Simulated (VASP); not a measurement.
# Gd (P6_3/mmc) in VASP: single point with PBE+U

Aim: the single point of Gd with PBE+U.

Everything below comes from runs of VASP 6.6.1. Logs are shortened: lines on timing, memory, paths and dates and some standing lists are left out, and cuts for length are marked.

## 1. The cell of the first run

The structure is hexagonal, space group P6_3/mmc (No. 194). The conventional cell has a = 3.652 Å, b = 3.652 Å, c = 5.853 Å, α = 90.00°, β = 90.00°, γ = 120.00°. Within 4.7 Å of Gd (site symmetry -6m2) lie 12 Gd at 3.61 to 3.65 Å.

## 2. Single point, PBE+U, collinear spin, ferromagnetic start

INCAR

```
SYSTEM = Gd
ALGO = Normal
EDIFF = 1E-6
ENCUT = 600
GGA = PE
GGA_COMPAT = .False.
ISIF = 2
ISMEAR = 0
ISPIN = 2
LASPH = .True.
LCHARG = .False.
LDAU = .True.
LDAUJ = 0
LDAUL = 3
LDAUPRINT = 1
LDAUTYPE = 2
LDAUU = 6
LMAXMIX = 6
LORBIT = 11
LREAL = .False.
LWAVE = .False.
MAGMOM = 8.25 8.25
NBANDS = 29
NELM = 200
PREC = Accurate
SIGMA = 0.1
```

KPOINTS

```
k-points
0
Gamma
  7 7 4
  0 0 0
```

POSCAR

```
Gd
1.0
    3.6515676489      0.0000000000      0.0000000000
   -1.8257838244      3.1623503476      0.0000000000
    0.0000000000      0.0000000000      5.8528464233
Gd
2
Direct
    0.3333333333      0.6666666667      0.7500000000
    0.6666666667      0.3333333333      0.2500000000
```

Potentials or basis: VASP PAW PBE potentials, release 64 (Gd).

On the command line:

```bash
> cat potpaw_PBE.64/Gd/POTCAR > POTCAR
> mpirun -np 1 vasp_std > vasp.out
```

OUTCAR:

```text
SYSTEM = Gd
   EDIFF = 1E-6
   ENCUT = 600
   GGA = PE
   ISIF = 2
   ISMEAR = 0
   ISPIN = 2
   LASPH = .True.
   LORBIT = 11
   LREAL = .False.
   NELM = 200
   PREC = Accurate

 ion  position               nearest neighbor table
   1  0.333  0.667  0.750-
   2  0.667  0.333  0.250-

  LATTYP: Found a hexagonal cell.
 ALAT       =     3.6515676489
 C/A-ratio  =     1.6028311635

  Lattice vectors:

 A1 = (   3.6515676489,   0.0000000000,   0.0000000000)
 A2 = (  -1.8257838244,   3.1623503476,   0.0000000000)
 A3 = (   0.0000000000,   0.0000000000,   5.8528464233)

Analysis of symmetry for initial positions (statically):
=====================================================================
 Subroutine PRICEL returns:
 Original cell was already a primitive cell.

 Routine SETGRP: Setting up the symmetry group for a
 hexagonal supercell.

 Subroutine GETGRP returns: Found 24 space group operations
 (whereof 12 operations were pure point group operations)
 out of a pool of 24 trial point group operations.

The static configuration has the point symmetry D_3d.
 The point group associated with its full space group is D_6h.

Analysis of symmetry for dynamics (positions and initial velocities):
=====================================================================
 Subroutine PRICEL returns:
 Original cell was already a primitive cell.

 Routine SETGRP: Setting up the symmetry group for a
 hexagonal supercell.

 Subroutine GETGRP returns: Found 24 space group operations
 (whereof 12 operations were pure point group operations)
 out of a pool of 24 trial point group operations.

The dynamic configuration has the point symmetry D_3d.
 The point group associated with its full space group is D_6h.

Analysis of structural, dynamic, and magnetic symmetry:
=====================================================================
 Subroutine PRICEL returns:
 Original cell was already a primitive cell.

 Routine SETGRP: Setting up the symmetry group for a
 hexagonal supercell.

 Subroutine GETGRP returns: Found 24 space group operations
 (whereof 12 operations were pure point group operations)
 out of a pool of 24 trial point group operations.

The overall configuration has the point symmetry D_3d.
 The point group associated with its full space group is D_6h.

 Subroutine INISYM returns: Found 24 space group operations
 (whereof 12 operations are pure point group operations),
 and found     1 'primitive' translations

----------------------------------------------------------------------------------------

                                     Primitive cell

  volume of cell :      67.5860

  direct lattice vectors                    reciprocal lattice vectors
     3.651567649  0.000000000  0.000000000     0.273854984  0.158110249  0.000000000
    -1.825783824  3.162350348  0.000000000     0.000000000  0.316220497  0.000000000
     0.000000000  0.000000000  5.852846423     0.000000000  0.000000000  0.170857037

  length of vectors
     3.651567649  3.651567649  5.852846423     0.316220497  0.316220497  0.170857037
[... 171 lines left out ...]
 -0.0000  0.9901 -0.0000 -0.0000 -0.0000  0.0000  0.0000
  0.0000 -0.0000  0.9898 -0.0000  0.0000  0.0000  0.0000
  0.0000 -0.0000 -0.0000  0.9907  0.0000  0.0000 -0.0000
 -0.0000 -0.0000  0.0000  0.0000  0.9898  0.0000  0.0000
 -0.0000  0.0000  0.0000  0.0000  0.0000  0.9901 -0.0000
  0.0000  0.0000  0.0000 -0.0000  0.0000 -0.0000  0.9897

spin component  2

  0.0006  0.0000  0.0000  0.0000 -0.0000  0.0000  0.0000
  0.0000  0.0008  0.0000 -0.0000 -0.0000 -0.0000  0.0000
  0.0000  0.0000  0.0005  0.0000  0.0000  0.0000  0.0000
  0.0000 -0.0000  0.0000  0.0003  0.0000  0.0000  0.0000
 -0.0000 -0.0000  0.0000  0.0000  0.0005 -0.0000  0.0000
  0.0000 -0.0000  0.0000  0.0000 -0.0000  0.0008  0.0000
  0.0000  0.0000  0.0000  0.0000  0.0000  0.0000  0.0004

 occupancies and eigenvectors

  o =  0.0003  v =  0.0000  0.0000  0.0000  0.0000  0.0000  0.0000  0.0000  0.0000 -0.0000 -0.0000 -1.0000 -0.0000  0.0000  0.0000      0.0000  0.0000  0.0000  0.0000  0.0000  0.0000  0.0000  0.0000  0.0000  0.0000  0.0000  0.0000  0.0000  0.0000
  o =  0.0004  v =  0.0000  0.0000  0.0000  0.0000  0.0000  0.0000  0.0000 -0.0000  0.0000 -0.0000  0.0000 -0.0000 -0.0000  1.0000      0.0000  0.0000  0.0000  0.0000  0.0000  0.0000  0.0000  0.0000  0.0000  0.0000  0.0000  0.0000  0.0000  0.0000
  o =  0.0005  v =  0.0000  0.0000  0.0000  0.0000  0.0000  0.0000  0.0000  0.0000  0.0000 -0.5878  0.0000  0.8090  0.0000 -0.0000      0.0000  0.0000  0.0000  0.0000  0.0000  0.0000  0.0000  0.0000  0.0000  0.0000  0.0000  0.0000  0.0000  0.0000
  o =  0.0005  v =  0.0000  0.0000  0.0000  0.0000  0.0000  0.0000  0.0000  0.0000 -0.0000  0.8090 -0.0000  0.5878 -0.0000  0.0000      0.0000  0.0000  0.0000  0.0000  0.0000  0.0000  0.0000  0.0000  0.0000  0.0000  0.0000  0.0000  0.0000  0.0000
  o =  0.0006  v =  0.0000  0.0000  0.0000  0.0000  0.0000  0.0000  0.0000  1.0000 -0.0000  0.0000  0.0000 -0.0000 -0.0000  0.0000      0.0000  0.0000  0.0000  0.0000  0.0000  0.0000  0.0000  0.0000  0.0000  0.0000  0.0000  0.0000  0.0000  0.0000
  o =  0.0008  v =  0.0000  0.0000  0.0000  0.0000  0.0000  0.0000  0.0000  0.0000  0.9997  0.0000 -0.0000  0.0000  0.0254 -0.0000      0.0000  0.0000  0.0000  0.0000  0.0000  0.0000  0.0000  0.0000  0.0000  0.0000  0.0000  0.0000  0.0000  0.0000
  o =  0.0008  v =  0.0000  0.0000  0.0000  0.0000  0.0000  0.0000  0.0000 -0.0000  0.0254  0.0000 -0.0000  0.0000 -0.9997 -0.0000      0.0000  0.0000  0.0000  0.0000  0.0000  0.0000  0.0000  0.0000  0.0000  0.0000  0.0000  0.0000  0.0000  0.0000
  o =  0.9897  v = -0.0000  0.0000 -0.0000 -0.0000 -0.0000  0.0000  1.0000  0.0000  0.0000  0.0000  0.0000  0.0000  0.0000  0.0000      0.0000  0.0000  0.0000  0.0000  0.0000  0.0000  0.0000  0.0000  0.0000  0.0000  0.0000  0.0000  0.0000  0.0000
  o =  0.9898  v = -0.0000 -0.0000  0.5956  0.0000 -0.8033  0.0000  0.0000  0.0000  0.0000  0.0000  0.0000  0.0000  0.0000  0.0000      0.0000  0.0000  0.0000  0.0000  0.0000  0.0000  0.0000  0.0000  0.0000  0.0000  0.0000  0.0000  0.0000  0.0000
  o =  0.9898  v = -0.0000 -0.0000 -0.8033 -0.0000 -0.5956 -0.0000 -0.0000  0.0000  0.0000  0.0000  0.0000  0.0000  0.0000  0.0000      0.0000  0.0000  0.0000  0.0000  0.0000  0.0000  0.0000  0.0000  0.0000  0.0000  0.0000  0.0000  0.0000  0.0000
  o =  0.9901  v = -0.0000  0.0177  0.0000  0.0000  0.0000 -0.9998 -0.0000  0.0000  0.0000  0.0000  0.0000  0.0000  0.0000  0.0000      0.0000  0.0000  0.0000  0.0000  0.0000  0.0000  0.0000  0.0000  0.0000  0.0000  0.0000  0.0000  0.0000  0.0000
  o =  0.9901  v = -0.0000 -0.9998 -0.0000 -0.0000  0.0000 -0.0177  0.0000  0.0000  0.0000  0.0000  0.0000  0.0000  0.0000  0.0000      0.0000  0.0000  0.0000  0.0000  0.0000  0.0000  0.0000  0.0000  0.0000  0.0000  0.0000  0.0000  0.0000  0.0000
  o =  0.9907  v = -0.0000 -0.0000 -0.0000  1.0000  0.0000  0.0000  0.0000  0.0000  0.0000  0.0000  0.0000  0.0000  0.0000  0.0000      0.0000  0.0000  0.0000  0.0000  0.0000  0.0000  0.0000  0.0000  0.0000  0.0000  0.0000  0.0000  0.0000  0.0000
  o =  0.9908  v =  1.0000 -0.0000  0.0000  0.0000 -0.0000 -0.0000  0.0000  0.0000  0.0000  0.0000  0.0000  0.0000  0.0000  0.0000      0.0000  0.0000  0.0000  0.0000  0.0000  0.0000  0.0000  0.0000  0.0000  0.0000  0.0000  0.0000  0.0000  0.0000

 number of electron      35.9999994 magnetization      15.7142960

 Free energy of the ion-electron system (eV)
  ---------------------------------------------------
  ext. energy  EPLUGINS =         0.00000000
  ---------------------------------------------------
  free energy    TOTEN  =       -22.85554532 eV

  energy without entropy =      -22.84939863  energy(sigma->0) =      -22.85247198

 E-fermi :   2.9686     XC(G=0):  -9.8816

 val. band max:        2.9349466098   @ k =   0.1429   0.0000   0.5000
 cond. band min:       3.0052109575   @ k =   0.2857   0.2857   0.0000
 fundamental gap:      0.0702643477
 Fermi energy:         2.9685722650

 spin component 1

 k-point     1 :       0.0000    0.0000    0.0000
  band No.  band energies     occupation
      1     -42.6335      1.00000
      2     -42.5731      1.00000
      3     -20.3071      1.00000
      4     -19.7400      1.00000
      5     -19.7400      1.00000
      6     -19.6452      1.00000
[... 757 lines left out ...]
     28       2.9321      0.69683
     29       5.0834      0.00000
 Fermi energy:         2.9685722650

 spin component 2

 k-point     1 :       0.0000    0.0000    0.0000
  band No.  band energies     occupation
      1     -39.3235      1.00000
      2     -39.2474      1.00000
      3     -18.0029      1.00000
      4     -17.2989      1.00000
      5     -17.2989      1.00000
      6     -17.1953      1.00000
[... 757 lines left out ...]
     28       6.3207      0.00000
     29       6.8742      0.00000

------------------------ aborting loop because EDIFF is reached ----------------------------------------

  FORCE on cell =-STRESS in cart. coord.  units (eV):
  Direction    XX          YY          ZZ          XY          YZ          ZX
  --------------------------------------------------------------------------------------
  -------------------------------------------------------------------------------------
  Total        0.1414339      0.1414339     -0.0231846      0.0000000     -0.0000000      0.0000000
  in kB        3.3527989      3.3527989     -0.5496096      0.0000000     -0.0000000      0.0000000
  external PRESSURE =       2.0519960 kB  Pullay stress =       0.0000000 kB

 VOLUME and BASIS-vectors are now :
 -----------------------------------------------------------------------------
  energy-cutoff  :      600.00
  volume of cell :       67.59
      direct lattice vectors                 reciprocal lattice vectors
     3.651567649  0.000000000  0.000000000     0.273854984  0.158110249  0.000000000
    -1.825783824  3.162350348  0.000000000     0.000000000  0.316220497  0.000000000
     0.000000000  0.000000000  5.852846423     0.000000000  0.000000000  0.170857037

 POSITION                                       TOTAL-FORCE (eV/Angst)
 -----------------------------------------------------------------------------------
     -0.00000      2.10823      4.38963        -0.000000      0.000000      0.000000
      1.82578      1.05412      1.46321         0.000000      0.000000      0.000000
 -----------------------------------------------------------------------------------
    total drift:                                0.000000     -0.000000      0.000000

  FREE ENERGIE OF THE ION-ELECTRON SYSTEM (eV)
  ---------------------------------------------------
  free  energy   TOTEN  =       -22.8555453236 eV

  energy  without entropy=      -22.8493986302  energy(sigma->0) =      -22.85247198

 total charge

# of ion       s       p       d       f       tot
--------------------------------------------------
    1        2.074   5.573   0.590   6.930  15.167
    2        2.074   5.573   0.590   6.930  15.167
--------------------------------------------------
tot          4.147  11.146   1.180  13.859  30.333

 magnetization (x)

# of ion       s       p       d       f       tot
--------------------------------------------------
    1        0.003  -0.053   0.260   6.922   7.132
    2        0.003  -0.053   0.260   6.922   7.132
--------------------------------------------------
tot          0.006  -0.106   0.520  13.844  14.264
```

It took 3.3 min on 1 thread of Intel Xeon (Emerald Rapids), shared host; peak memory 0.28 GiB.

Results:

```yaml
Free_energy: -22.8555 eV
Pressure: 0.2 GPa
Net_moment: 15.71 μB per cell
Site_moments: Gd +7.13 μB
Valence_electrons_inside_the_program's_atomic_spheres: Gd 15.17
```

Eigenvalues of the final occupation matrices:
```tsv
site	spin	trace	eigenvalues
site 1 f	1	6.93	0.99 0.99 0.99 0.99 0.99 0.99 0.99
site 1 f	2	0.00	0.00 0.00 0.00 0.00 0.00 0.00 0.00
site 2 f	1	6.93	0.99 0.99 0.99 0.99 0.99 0.99 0.99
site 2 f	2	0.00	0.00 0.00 0.00 0.00 0.00 0.00 0.00
```

Caveat: spin-orbit coupling is left out, which moves the levels of the heavy elements. The state reached can hang on the start; a lower one may exist.
